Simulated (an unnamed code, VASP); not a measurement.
## Two plane-wave programs on AlN

```
Al N
1.0
     3.33057    0.00000    0.00000
    -1.66528    2.88435    0.00000
     0.00000    0.00000    4.16917
Al N
2 2
Direct
  0.33333 0.66667 0.76641
  0.66667 0.33333 0.26641
  0.33333 0.66667 0.21840
  0.66667 0.33333 0.71840
```

Change from the starting cell: mode 4 frozen in at -0.130 Å, equal normal strain along x, y and z +0.0167.

Alike in both runs: task single point; functional LDA; k mesh 9 × 9 × 6; occupations gaussian, width 0.05 eV; no spin polarisation.

```csv
,VASP,unnamed code
version,VASP 6.6.1,unnamed code
potentials or method,"VASP PAW LDA potentials, release 64 (Al, N), cutoff 520 eV","scalar-relativistic, plane waves, PAW"
valence electrons in the cell,16,16
```

|  | VASP | unnamed code | unnamed code less VASP |
| --- | --- | --- | --- |
| gap on the k mesh at the Fermi level (eV) | 3.43 | 3.42 | -0.006 |
| least direct gap on the mesh (eV) | 3.43 | 3.42 | -0.006 |
| pressure (GPa) | -5.9 | -6.5 | -0.55 |
| traceless stress, the component that is largest in VASP (GPa) | 12.85 | 12.74 | -0.110 |
| rms of the force components (eV/Å) | 0.434 | 0.415 | -0.0184 |

LDA's correlation is that of Perdew and Zunger in VASP and of Perdew and Wang (1992) in the unnamed code. Atom by atom the forces differ by 0.018 eV/Å (rms over components).

Cost of the runs:

|  | VASP | unnamed code |
| --- | --- | --- |
| wall time | not given | 1 s |
| run on | 1 core | 1 thread |
| processor | Intel Xeon 6975P-C (Granite Rapids) | AMD EPYC 9R45 (Zen 5) |
| launch command | `mpirun -np 1 vasp_std > vasp.out` | `dft run input.yaml --threads 1 --pin off --max-ram 2048MiB --backend cpu --events-out ev --progress --plain --runs-dir out` |

Each time is that of a single run on a shared host, so it is rough. A run may also have computed things that aren't shown. The unnamed code was a development build. These times show the scale of the cost.
